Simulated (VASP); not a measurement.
# HC20 in VASP: further runs, part 2 of 2

VASP 6.6.1. The steps go on from the part before.

### Step 3. Single point, LDA

INCAR

```
ALGO = Normal
DIPOL = 0.5 0.5 0.288
EDIFF = 1E-6
ENCUT = 520
IDIPOL = 3
ISIF = 2
ISMEAR = 0
LASPH = T
LCHARG = F
LDIPOL = T
LREAL = Auto
LUSENCCL = F
LWAVE = F
NBANDS = 108
NELM = 60
PREC = Accurate
SIGMA = 0.05
```

KPOINTS

```
k-points
0
Gamma
  4 4 1
```

POSCAR

```
HC20
1.0
    7.2015518731      0.0000000000      0.0000000000
   -3.3194130427      7.7907812636      0.0000000000
    0.0000000000      0.0000000000     22.7916832250
C H
40 2
Direct
    0.2501129010      0.1667043003      0.1755026147
    0.2501129010      0.6667043003      0.1755026147
    0.7501129009      0.1667043003      0.1755026147
    0.7501129009      0.6667043003      0.1755026147
    0.2498870990      0.3332956997      0.1755026147
    0.2498870990      0.8332956997      0.1755026147
    0.7498870990      0.3332956997      0.1755026147
    0.7498870990      0.8332956997      0.1755026147
    0.2501129010      0.4167043003      0.2291325538
    0.2501129010      0.9167043003      0.2291325538
    0.7501129009      0.4167043003      0.2291325538
    0.7501129009      0.9167043003      0.2291325538
    0.2498870990      0.0832956997      0.2291325538
    0.2498870991      0.5832956997      0.2291325538
    0.7498870990      0.0832956997      0.2291325538
    0.7498870990      0.5832956997      0.2291325538
    0.2500458055      0.1676520614      0.2827258575
    0.2500458055      0.6676520614      0.2827258575
    0.7500458055      0.1676520614      0.2827258575
    0.7500458055      0.6676520614      0.2827258575
    0.2499541945      0.3323479386      0.2827258575
    0.2499541945      0.8323479386      0.2827258575
    0.7499541945      0.3323479386      0.2827258575
    0.7499541945      0.8323479386      0.2827258575
    0.2500622594      0.4183368654      0.3365410697
    0.2500622594      0.9183368654      0.3365410697
    0.7500622594      0.4183368654      0.3365410697
    0.7500622594      0.9183368654      0.3365410697
    0.2499377406      0.0816631346      0.3365410697
    0.2499377406      0.5816631346      0.3365410697
    0.7499377406      0.0816631346      0.3365410697
    0.7499377406      0.5816631346      0.3365410697
    0.2501903787      0.1771682769      0.3857408485
    0.2501903787      0.6771682769      0.3857408485
    0.7501903787      0.1771682769      0.3857408485
    0.7501903787      0.6771682769      0.3857408485
    0.2498096213      0.3228317231      0.3857408485
    0.2498096213      0.8228317231      0.3857408485
    0.7498096213      0.3228317231      0.3857408485
    0.7498096213      0.8228317231      0.3857408485
    0.9998096213      0.2844540147      0.4195251018
    0.9998096213      0.3612094315      0.4195251018
```

Potentials or basis: VASP PAW LDA potentials, release 64 (C, H).

The run is started by

```console
> cat potpaw_LDA.64/C/POTCAR potpaw_LDA.64/H/POTCAR > POTCAR
> mpirun -np 1 vasp_std > vasp.out
```

OUTCAR:

```text
EDIFF = 1E-6
   ENCUT = 520
   ISIF = 2
   ISMEAR = 0
   LASPH = T
   LREAL = Auto
   NELM = 60
   PREC = Accurate

 ion  position               nearest neighbor table
   1  0.250  0.167  0.176-   5 1.41  13 1.41
   2  0.250  0.667  0.176-   6 1.41  14 1.41
   3  0.750  0.167  0.176-   7 1.41  15 1.41
   4  0.750  0.667  0.176-   8 1.41  16 1.41
   5  0.250  0.333  0.176-   1 1.41   9 1.41
   6  0.250  0.833  0.176-   2 1.41  10 1.41
   7  0.750  0.333  0.176-   3 1.41  11 1.41
   8  0.750  0.833  0.176-   4 1.41  12 1.41
   9  0.250  0.417  0.229-  14 1.41   5 1.41  21 1.41
  10  0.250  0.917  0.229-  13 1.41   6 1.41  22 1.41
  11  0.750  0.417  0.229-  16 1.41   7 1.41  23 1.41
  12  0.750  0.917  0.229-  15 1.41   8 1.41  24 1.41
  13  0.250  0.083  0.229-  10 1.41   1 1.41  17 1.41
  14  0.250  0.583  0.229-   9 1.41   2 1.41  18 1.41
[... 16 lines left out ...]
  31  0.750  0.082  0.337-  35 1.38  28 1.38  19 1.43
  32  0.750  0.582  0.337-  36 1.38  27 1.38  20 1.43
  33  0.250  0.177  0.386-  37 1.23  29 1.38
  34  0.250  0.677  0.386-  38 1.23  30 1.38
  35  0.750  0.177  0.386-  39 1.23  31 1.38
  36  0.750  0.677  0.386-  40 1.23  32 1.38
  37  0.250  0.323  0.386-  33 1.23  25 1.38
  38  0.250  0.823  0.386-  34 1.23  26 1.38
  39  0.750  0.323  0.386-  35 1.23  27 1.38
  40  0.750  0.823  0.386-  36 1.23  28 1.38
  41  1.000  0.284  0.420-  42 0.65
  42  1.000  0.361  0.420-  41 0.65

  LATTYP: Found a simple monoclinic cell.
 ALAT       =     7.2015518731
 B/A-ratio  =     3.1648294182
 C/A-ratio  =     1.1759212235
 COS(beta)  =    -0.3919737412

  Lattice vectors:

 A1 = (   7.2015518731,   0.0000000000,   0.0000000000)
 A2 = (   0.0000000000,   0.0000000000, -22.7916832250)
 A3 = (  -3.3194130427,   7.7907812636,   0.0000000000)

Analysis of symmetry for initial positions (statically):
=====================================================================
 Subroutine PRICEL returns:
 Original cell was already a primitive cell.

 Routine SETGRP: Setting up the symmetry group for a
 simple monoclinic supercell.

 Subroutine GETGRP returns: Found  1 space group operations
 (whereof  1 operations were pure point group operations)
 out of a pool of  4 trial point group operations.

The static configuration has the point symmetry C_1 .

Analysis of symmetry for dynamics (positions and initial velocities):
=====================================================================
 Subroutine PRICEL returns:
 Original cell was already a primitive cell.

 Routine SETGRP: Setting up the symmetry group for a
 simple monoclinic supercell.

 Subroutine GETGRP returns: Found  1 space group operations
 (whereof  1 operations were pure point group operations)
 out of a pool of  4 trial point group operations.

The dynamic configuration has the point symmetry C_1 .

 Subroutine INISYM returns: Found  1 space group operations
 (whereof  1 operations are pure point group operations),
 and found     1 'primitive' translations

----------------------------------------------------------------------------------------

                                     Primitive cell

  volume of cell :    1278.7437

  direct lattice vectors                    reciprocal lattice vectors
[... 131 lines left out ...]
  0.000000  0.500000  0.000000      1.000000
  0.250000  0.500000  0.000000      2.000000
  0.500000  0.500000  0.000000      1.000000
   k-points           NKPTS =     10   k-points in BZ     NKDIM =     10   number of bands    NBANDS=    108
   number of dos      NEDOS =    301   number of ions     NIONS =     42
   total plane-waves  NPLWV = 622080
   dimension x,y,z NGX =    54 NGY =   64 NGZ =  180
   dimension x,y,z NGXF=   108 NGYF=  128 NGZF=  360
   ions per type =              40   2
   NGX,Y,Z   is equivalent  to a cutoff of  12.47, 12.56, 13.13 a.u.
   NGXF,Y,Z  is equivalent  to a cutoff of  24.93, 25.13, 26.26 a.u.
 SYSTEM =  unknown system
   PREC   = accura    normal or accurate (medium, high low for compatibility)
   ISTART =      0    job   : 0-new  1-cont  2-samecut
   ICHARG =      2    charge: 1-file 2-atom 10-const
   ISPIN  =      1    spin polarized calculation?
   LNONCOLLINEAR =      F non collinear calculations
   LSORBIT =      F    spin-orbit coupling
   LASPH  =      T    aspherical Exc in radial PAW
   ENCUT  =  520.0 eV  38.22 Ry    6.18 a.u.  13.39 15.75 42.38*2*pi/ulx,y,z
   NELM   =     60;   NELMIN=  2; NELMDL= -5     # of ELM steps
   EDIFF  = 0.1E-05   stopping-criterion for ELM
   LREAL  =      T    real-space projection
   EDIFFG = 0.1E-04   stopping-criterion for IOM
   NSW    =      0    number of steps for IOM
[... 5 lines left out ...]
   TEBEG  =    0.0;   TEEND  =   0.0 temperature during run
   PSTRESS=    0.0 pullay stress
   NELECT =     162.0000    total number of electrons
   NUPDOWN=      -1.0000    fix difference up-down
   EMIN   =  10.00;   EMAX   =-10.00  energy-range for DOS
   EFERMI =   0.00;   METHOD = LEGACY
   ISMEAR =     0;   SIGMA  =   0.05  broadening in eV -4-tet -1-fermi 0-gaus
   EFERMI_NEDOS =   21; number of points for ismear=-14 and -15
   IALGO  =     38    algorithm
   IMIX   =      4    mixing-type and parameters
     AMIX     =   0.40;   BMIX     =  1.00
     AMIX_MAG =   1.60;   BMIX_MAG =  1.00
  volume/ion in A,a.u.               =      30.45       205.46
  Fermi-wavevector in a.u.,A,eV,Ry     =   0.822215  1.553761  9.198046  0.676037
  Thomas-Fermi vector in A             =   1.933511
   LORBIT       =      0    0 simple, 1 ext, 2 COOP (PROOUT), +10 PAW based schemes
   GGA     = CA    functional components
   LHFCALC =     F    Hartree Fock is set to
   AEXX    =    0.0000 exact exchange contribution
   IVDW    =     0    specifies the selected vdW correction
   LEPSILON=     F    determine dielectric tensor
   LRPA    =     F    only Hartree local field effects (RPA)
 non-spin polarized calculation
 Gauss-broadening in eV      SIGMA  =   0.05
  energy-cutoff  :      520.00
  volume of cell :     1278.74
 maximum number of plane-waves:     34461
 NGX is ok and might be reduce to    54

 dipolmoment           0.000000      0.000000      0.012203 electrons x Angstroem

 number of electron     162.0000011 magnetization

 dipolmoment           0.000000      0.000000     -0.318630 electrons x Angstroem

 Free energy of the ion-electron system (eV)
  ---------------------------------------------------
  ext. energy  EPLUGINS =         0.00000000
  ---------------------------------------------------
  free energy    TOTEN  =      -368.00719642 eV

  energy without entropy =     -367.99557162  energy(sigma->0) =     -368.00138402

 E-fermi :  -3.3181     XC(G=0):  -3.7473

 val. band max:       -3.3292896398   @ k =   0.0000   0.0000   0.0000
 cond. band min:      -3.2985906827   @ k =  -0.2500   0.2500   0.0000
 fundamental gap:      0.0306989571
 Fermi energy:        -3.3181290381

 k-point     1 :       0.0000    0.0000    0.0000
  band No.  band energies     occupation
      1     -22.1056      2.00000
      2     -21.7668      2.00000
      3     -20.7395      2.00000
      4     -20.5650      2.00000
      5     -20.4278      2.00000
      6     -20.2773      2.00000
[... 949 lines left out ...]
     92      -0.4299      0.00000
     93      -0.3859      0.00000
 [bands above 93 left out]

------------------------ aborting loop because EDIFF is reached ----------------------------------------

 vacuum level on the upper side and lower side of the slab       (xc-potential included)        -0.619         0.383

  FORCE on cell =-STRESS in cart. coord.  units (eV):
  Direction    XX          YY          ZZ          XY          YZ          ZX
  --------------------------------------------------------------------------------------
  -------------------------------------------------------------------------------------
  Total        4.8046697     -0.0513491     -7.4433619      0.7217876      0.6827343      1.3183063
  in kB        6.0199185     -0.0643369     -9.3260172      0.9043499      0.8554189      1.6517465
  external PRESSURE =      -1.1234785 kB  Pullay stress =       0.0000000 kB

 VOLUME and BASIS-vectors are now :
 -----------------------------------------------------------------------------
  energy-cutoff  :      520.00
  volume of cell :     1278.74
      direct lattice vectors                 reciprocal lattice vectors
     7.201551873  0.000000000  0.000000000     0.138858960  0.059163545 -0.000000000
    -3.319413043  7.790781264  0.000000000     0.000000000  0.128356832  0.000000000
     0.000000000  0.000000000 22.791683225     0.000000000 -0.000000000  0.043875654

 POSITION                                       TOTAL-FORCE (eV/Angst)
 -----------------------------------------------------------------------------------
      1.24784      1.29876      4.00000        -2.645677      6.315614      1.116851
     -0.41187      5.19415      4.00000        -2.746847      6.293302      1.149959
      4.84862      1.29876      4.00000        -2.701964      6.303303      1.080030
      3.18891      5.19415      4.00000        -2.661918      6.285934      1.130096
      0.69323      2.59663      4.00000         2.609810     -6.324425      1.135879
     -0.96648      6.49202      4.00000         2.765291     -6.264074      1.121503
[... 34 lines left out ...]
      6.25596      2.21612      9.56168         3.440560     -4.476649      0.813226
      6.00118      2.81410      9.56168        -1.105834      5.868705      0.889424
 -----------------------------------------------------------------------------------
    total drift:                                0.000164      0.000154     -0.043623

  FREE ENERGIE OF THE ION-ELECTRON SYSTEM (eV)
  ---------------------------------------------------
  free  energy   TOTEN  =      -368.0071964195 eV

  energy  without entropy=     -367.9955716242  energy(sigma->0) =     -368.00138402

 vacuum level on the upper side and lower side of the slab         2.233         3.255
```

It took 4.1 min on 1 × NVIDIA H100 80GB with 1 thread of AMD EPYC 7R13 (Zen 3), shared host; peak memory 2.2 GiB.

Results:

```yaml
Free_energy: -368.0072 eV
Largest_force: 6.962 eV/Å
Band_gap_on_the_k_mesh: 0.03 eV (least direct gap 0.06 eV)
```

Forces on the atoms (eV/Å):
```
C   -2.646  6.316  1.117
C   -2.747  6.293  1.150
C   -2.702  6.303  1.080
C   -2.662  6.286  1.130
C    2.610 -6.324  1.136
C    2.765 -6.264  1.122
C    2.699 -6.305  1.068
C    2.661 -6.292  1.136
C   -0.135  0.377 -1.222
C   -0.178  0.373 -1.214
C   -0.146  0.379 -1.125
C   -0.187  0.380 -1.225
C    0.118 -0.361 -1.166
C    0.177 -0.386 -1.192
C    0.181 -0.360 -1.135
C    0.146 -0.403 -1.224
C    0.007 -0.143 -0.099
C   -0.031 -0.013 -0.036
C    0.033  0.164 -0.147
C    0.015 -0.035  0.059
C    0.014  0.125  0.041
C   -0.011 -0.019  0.011
C    0.155 -0.089 -0.147
C   -0.013  0.036  0.067
C    0.185  0.067 -0.300
C    0.005  0.038  0.020
C   -0.016 -0.056  0.213
C   -0.014 -0.123  0.019
C    0.099  0.325 -0.029
C    0.087 -0.115 -0.003
C   -0.021  0.060  0.202
C   -0.080  0.047  0.020
C    0.353 -1.038  0.265
C    0.047 -0.219  0.156
C   -1.017 -1.543 -0.673
C    0.094 -0.230  0.061
C   -0.169  0.524 -0.183
C   -0.120  0.178  0.029
C   -1.804  0.419 -0.727
C   -0.086  0.236  0.044
H    3.441 -4.477  0.813
H   -1.106  5.869  0.889
```
